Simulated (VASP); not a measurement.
Set up this calculation in VASP 6.6.1, as the native input.

```yaml
Task: single point
Functional: PBEsol
Potentials_or_basis: VASP PAW PBE potentials, release 64 (B, P)
Cutoff: 520 eV
k_mesh: 2 × 2 × 2
Occupations: fermi-dirac, width 0.069 eV
Spin: no spin polarisation
Dipole_correction: no
Further_INCAR_settings: LREAL = Auto; ALGO = Normal; EDIFF = 1e-06; NBANDS = 66
```

The structure of BP lies in POSCAR:

```
BP
1.0
    5.4161052877      0.0000000000      0.0000000000
    0.0000000000      5.4161052877      0.0000000000
    0.0000000000      0.0000000000      8.1241579315
B P
12 12
Direct
   -0.0631396514      0.0008760908     -0.0051060061
   -0.0179725088     -0.0011993858      0.3555556187
   -0.0226243755     -0.0273825918      0.6854659950
    0.0126734981      0.5043101740      0.0191459843
   -0.0008345480      0.5409640035      0.3523911061
   -0.0012073251      0.5165335331      0.6337933166
    0.4432973276      0.0107752706     -0.0169084601
    0.4917349015     -0.0274918954      0.3290036977
    0.4631673254      0.0498265794      0.6727018414
    0.5121473555      0.4652215690     -0.0177821506
    0.5017559400      0.4977297997      0.3185916647
    0.5050271098      0.5310219885      0.6989012336
    0.2628451488      0.2517255348      0.1640493712
    0.2664054562      0.2288044516      0.4909988252
    0.2629376506      0.2304480681      0.8406660798
    0.2172675636      0.7790937908      0.1391957184
    0.2506236360      0.7435438911      0.5147719967
    0.2510372173      0.7194278532      0.8242473936
    0.7585251360      0.2498646035      0.1882657886
    0.7424314681      0.2550471098      0.4759678520
    0.7586916763      0.2305979913      0.8422113476
    0.7657179430      0.7614881508      0.1617869829
    0.7505590796      0.7600116285      0.5034926739
    0.7743741632      0.7685928871      0.8453576430
```

The input as run:

INCAR

```
SYSTEM = BP
ALGO     = Normal         ! electronic algorithm
EDIFF    = 1E-6           ! SCF threshold, eV
ENCUT    = 520            ! plane-wave cutoff, eV
GGA      = PS             ! functional
ISIF     = 2              ! what is computed and relaxed
ISMEAR   = -1             ! smearing method
LASPH    = .True.         ! aspherical terms in the spheres
LCHARG   = .False.        ! write CHGCAR
LREAL    = Auto         
LWAVE    = .False.        ! write WAVECAR
NBANDS   = 66             ! bands
NELM     = 80             ! most SCF steps
PREC     = Accurate       ! precision mode
SIGMA    = 0.069          ! smearing width, eV
```

KPOINTS

```
k-points
0
Gamma
  2 2 2
  0 0 0
```

Potentials or basis: VASP PAW PBE potentials, release 64 (B, P).

Command:

```bash
$ cat potpaw_PBE.64/B/POTCAR potpaw_PBE.64/P/POTCAR > POTCAR
$ mpirun -np 1 vasp_std > vasp.out
```

It gave:

The pressure is 2.3 GPa. The largest force is 1.484 eV/Å. The band gap on the k mesh is zero (band 48 reaches 10.90 eV, above the bottom of band 49 at 9.03 eV).

Caveat: the k points lie up to 0.58 Å⁻¹ apart; the PAW data sets were made with another functional, which shifts forces and pressure a little.

Wall time 74 s on 1 thread of Intel(R) Xeon(R) 6975P-C (Granite Rapids), on a shared host, peak memory 0.32 GiB.
